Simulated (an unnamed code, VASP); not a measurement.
# Tl: VASP beside the unnamed code

Contents of INCAR:

```
ALGO = Normal
EDIFF = 1E-6
ENCUT = 520
GGA = CA
ISIF = 2
ISMEAR = -1
ISPIN = 2
ISYM = 0
LASPH = T
LCHARG = T
LELF = T
LORBIT = 11
LREAL = F
LVHAR = T
LWAVE = F
MAGMOM = 3
NBANDS = 16
NELM = 150
PREC = Accurate
SIGMA = 0.01
```

Contents of KPOINTS:

```
k-points
0
Gamma
  1 1 1
```

POSCAR

```
Tl
1.0
   14.0000000000      0.0000000000      0.0000000000
    0.0000000000     14.4000000000      0.0000000000
    0.0000000000      0.0000000000     14.8000000000
Tl
1
Direct
    0.5000000000      0.5000000000      0.5000000000
```

Input for the unnamed code:

```yaml
crystal:
  lattice:
    - [14.0, 0.0, 0.0]
    - [0.0, 14.4, 0.0]
    - [0.0, 0.0, 14.8]
  atoms:
    - { symbol: Tl, position: [0.5, 0.5, 0.5], spin: 3.0 }
  symmetry: { detect: false, time_reversal: true }
hamiltonian:
  xc: lda
  pseudopotentials:
    kind: paw
    paw:
      Tl: "pseudopotentials/Tl.paw"
basis:
  ecutwfc: 420
  fft_grid_basis: typed
kpoints:
  mp_grid: { grid: [1, 1, 1], shift: [0, 0, 0] }
magnetization:
  spin_polarized: true
scf:
  occupations: { method: fermi_dirac, width: 0.01 }
```

Alike in both runs: task single point; functional LDA; k mesh 1 × 1 × 1; occupations fermi-dirac, width 0.01 eV; collinear spin.

|  | VASP | unnamed code |
| --- | --- | --- |
| version | VASP 6.6.1 | unnamed code |
| potentials or method | VASP PAW LDA potentials, release 64 (Tl_d), cutoff 520 eV | plane waves (420 eV) with PAW, scalar-relativistic |
| valence electrons in the cell | 13 | 13 |

The unnamed code gave:

```
net moment per atom (μB)                                      : 1.00
size of the moment on the site where the two differ most (μB) : 1.00
```

Q: Which values does VASP return?

A: net moment per atom (μB): 1.00; size of the moment on the site where the two differ most (μB): 0.23.

LDA's correlation is that of Perdew and Zunger in VASP and of Perdew and Wang (1992) in the unnamed code. Site moments also hang on the region over which each program counts them. The unnamed code's warnings: open shared shell at semilocal close.

Neither program's run includes spin-orbit coupling.

How long it took:

|  | VASP | unnamed code |
| --- | --- | --- |
| wall time | not given | 27 s |
| run on | 1 core | 4 threads |
| processor | AMD EPYC 7R13 (Zen 3) | Arm Neoverse V1 |
| launch command | `mpirun -np 1 vasp_gam > vasp.out` | `dft run input.yaml --threads 4 --pin off --max-ram 8192MiB --backend cpu --events-out ev --progress --plain --runs-dir out` |

Each run was timed once on a shared host, so it is rough. A run may also have computed things that aren't shown. The unnamed code was a development build. These times show the scale of the cost.
